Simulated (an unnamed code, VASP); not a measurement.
## One calculation of Cu, two programs

```
CELL_PARAMETERS angstrom
3.99843 0.00000 0.00000
-1.99921 3.46274 0.00000
0.00000 0.00000 2.40040
ATOMIC_POSITIONS crystal
Cu 0.00000 0.00000 0.00000
Cu 0.33333 0.66667 0.50000
Cu 0.66667 0.33333 0.50000
```

Alike in both runs: functional LDA; k mesh 9 × 9 × 13; occupations fermi-dirac, width 0.1 eV; no spin polarisation.

The unnamed code relaxed the structure, and its values are those at the end. VASP's run is a single point on that final structure, the one shown.

```csv
,VASP,unnamed code
version,VASP 6.6.1,unnamed code
potentials or method,"VASP PAW LDA potentials, release 64 (Cu_sv_GW)","plane waves (420 eV) with PAW, scalar-relativistic"
plane-wave cutoff (eV),820,420
valence electrons in the cell,57,57
```

|  | VASP | unnamed code | unnamed code less VASP |
| --- | --- | --- | --- |
| pressure (GPa) | -0.6 | 0.0 | +0.56 |

The unnamed code warns that its potentials were made for another functional, while VASP's fit it. LDA's correlation is that of Perdew and Zunger in VASP and of Perdew and Wang (1992) in the unnamed code.

Cost of the runs:

|  | unnamed code | VASP |
| --- | --- | --- |
| wall time | 14 s | not given |
| run on | 2 threads | 1 core |
| processor | Arm Neoverse V2 | AMD EPYC 9R45 (Zen 5) |
| launch command | not recorded | `mpirun -np 1 vasp_std > vasp.out` |

Each run was timed once on a host shared with other jobs, which can slow it. The unnamed code's time covers its whole relaxation, of 6 steps. The unnamed code was a development build.
